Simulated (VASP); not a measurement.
## MoS2: single point with r2SCAN+D3(BJ)

Crystal: MoS2.

```xyz
6
Lattice="3.0984 0.0000 0.0000 -1.5492 2.6833 0.0000 0.0000 0.0000 11.4456" Properties=species:S:1:pos:R:3 pbc="T T T"
Mo    0.0000    1.7889    2.8614
Mo    1.5492    0.8944    8.5842
S     0.0000    1.7889    7.0265
S     1.5492    0.8944    1.3038
S     0.0000    1.7889   10.1418
S     1.5492    0.8944    4.4190
```

```yaml
Program: VASP 6.6.1
Task: single point
Functional: r2SCAN
Dispersion: D3(BJ)
Potentials_or_basis: VASP PAW PBE potentials, release 64 (Mo_sv, S)
Cutoff: 520 eV
k_mesh: 12 × 12 × 4
Occupations: gaussian, width 0.01 eV
Spin: no spin polarisation
```

| Quantity | Value |
| --- | --- |
| Pressure | 9.7 GPa |
| Band gap on the k mesh | 0.55 eV (least direct gap 1.93 eV) |
| Dispersion energy per atom | -0.228 eV |

Stress tensor (GPa, compression positive):
```
9.71 0.00 0.00
0.00 9.71 0.00
0.00 0.00 9.62
```

Levels at points of the mesh, in eV from the valence-band top:
| k point | band 23 | band 24 | band 25 | band 26 | band 27 | band 28 | band 29 | band 30 |
| --- | --- | --- | --- | --- | --- | --- | --- | --- |
| (0.00, 0.00, 0.00) | -2.53 | -1.74 | -0.95 | 0.00 | 2.06 | 2.06 | 2.10 | 2.10 |
| (0.50, 0.00, 0.00) | -2.29 | -1.94 | -1.78 | -1.67 | 1.62 | 1.72 | 1.95 | 2.44 |
| (0.00, 0.00, 0.50) | -2.59 | -2.59 | -0.26 | -0.26 | 2.05 | 2.05 | 2.05 | 2.05 |
| (0.50, 0.00, 0.50) | -2.04 | -2.04 | -1.77 | -1.77 | 1.66 | 1.66 | 2.22 | 2.22 |

Run time: 11 min on 1 thread of AMD EPYC 9R14 (Zen 4) (shared host), peak memory 0.3 GiB.

Caveat: the cell stands under pressure; the PAW data sets were made with another functional, which shifts forces and pressure a little. A k mesh can miss the band edges.
